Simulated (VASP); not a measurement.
Runs of VASP 6.6.1 on W. The structure is that of space group P4_2/mmc (No. 131), or close to it. The cells are those of the table. 

```tsv
cell	further INCAR settings	gap on the mesh (eV)	pressure (GPa)	largest force (eV/Å)
a = 5.032, b = 5.032, c = 5.435 Å, 8 atoms	ALGO = Fast; EDIFF = 1e-07; NBANDS = 66	none	(b)	0.02
a = 5.435, b = 5.435, c = 4.831 Å, 8 atoms	ALGO = Fast; EDIFF = 1e-06; NBANDS = 66	none	-24.0	0.01
a = 5.435, b = 5.435, c = 4.629 Å, 8 atoms	ALGO = Fast; EDIFF = 1e-07; NBANDS = 66	none	-11.5	0.22
a = 5.233, b = 5.233, c = 4.629 Å, 8 atoms	ALGO = Fast; EDIFF = 1e-07; NBANDS = 66	none	7.4	0.25
a = 4.831, b = 4.831, c = 5.435 Å, 8 atoms	ALGO = Fast; EDIFF = 1e-06; NBANDS = 66	none	(a)	0.21
```

Alike in all rows: task single point; level PBEsol; potentials or basis VASP PAW PBE potentials, release 64 (W_sv); no spin polarisation; k mesh 8 × 8 × 8; cutoff (eV) 520; smearing gaussian 0.15 eV.

Q: Fill in the values left out.

A: (a) 6.9; (b) -18.5.

Caveats: the PAW data sets were made with another functional, which shifts forces and pressure a little; spin-orbit coupling is left out, which moves the levels of the heavy elements; the stress differs along the axes, from -36 to -10 GPa (at least some runs); the stress differs along the axes, from -36 to 1 GPa (at least some runs); the stress differs along the axes, from -29 to 24 GPa (at least some runs); the stress differs along the axes, from -11 to 45 GPa (at least some runs); the stress differs along the axes, from -24 to 23 GPa (at least some runs).

A k mesh can miss the band edges, and the runs leave out spin-orbit coupling on W.

A gap of «none» marks levels without a gap at the run's occupations.

Run times: 5 timed runs behind this (PBEsol single point; inputs of 8 atoms) needed 12 to 27 min of wall time each (median 14 min), on one MPI rank of AMD EPYC 7R43 (Zen 3) or Intel Xeon Platinum 8488C (Sapphire Rapids). Launch command: `mpirun -np 1 vasp_std > vasp.out`. The hosts were shared, so the times are rough.
